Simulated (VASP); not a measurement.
Set up this calculation in VASP 6.6.1, as the native input.

* Task: relaxation of cell and atoms
* Functional: PBE
* Potentials or basis: VASP PAW PBE potentials, release 64 (Ta_pv)
* Cutoff: 500 eV
* k mesh: 18 × 18 × 18
* Occupations: gaussian, width 0.1 eV
* Spin: no spin polarisation
* Dipole correction: no
* Further INCAR settings: ALGO = Normal; EDIFF = 1e-07; IBRION = 2; EDIFFG = -0.003; NSW = 50; ISIF = 3

The structure of Ta lies in POSCAR:

```
Ta
1.0
   -1.6660323993      1.6660323993      1.6660323993
    1.6660323993     -1.6660323993      1.6660323993
    1.6660323993      1.6660323993     -1.6660323993
Ta
1
Direct
    0.0000000000      0.0000000000      0.0000000000
```

These files were run (other wordings do the same):

INCAR

```
PREC     = Accurate       # precision mode
ENCUT    = 500            # plane-wave cutoff, eV
EDIFF    = 1E-7           # SCF threshold, eV
ISMEAR   = 0              # smearing method
SIGMA    = 0.1            # smearing width, eV
LREAL    = False          # projectors in reciprocal space
LASPH    = True           # aspherical terms in the spheres
NELM     = 120            # most SCF steps
ALGO     = Normal         # electronic algorithm
ISIF     = 3              # what is computed and relaxed
LWAVE    = False          # write WAVECAR
LCHARG   = False          # write CHGCAR
GGA      = PE             # functional
IBRION   = 2              # ionic algorithm
NSW      = 50             # ionic steps
EDIFFG   = -0.003         # ionic threshold
GGA_COMPAT= False        
NELMIN   = 4
```

KPOINTS

```
regular mesh
0
Gamma
  18 18 18
```

Potentials or basis: VASP PAW PBE potentials, release 64 (Ta_pv).

The run is started by

```sh
$ cat potpaw_PBE.64/Ta_pv/POTCAR > POTCAR
$ mpirun -np 1 vasp_std > vasp.out
```

Results of the run:

```
Relaxed volume                        : 18.29 Å³/atom
Relaxed cell                          : a = 2.875 Å, b = 2.875 Å, c = 2.875 Å, α = 109.47°, β = 109.47°, γ = 109.47°
Space group after relaxing (to 0.1 Å) : Im-3m (No. 229)
Energy gained by relaxing             : 1.5 meV/atom
Ionic steps                           : 3
Pressure after relaxing               : 0.0 GPa
Band gap on the k mesh                : zero (an odd number of electrons rules out a gap without spin polarisation)
```

Caveat: spin-orbit coupling is left out, which moves the levels of the heavy elements.

Run time: 61 s on 1 thread of Intel(R) Xeon(R) Processor (Emerald Rapids) (shared host), peak memory 0.17 GiB.
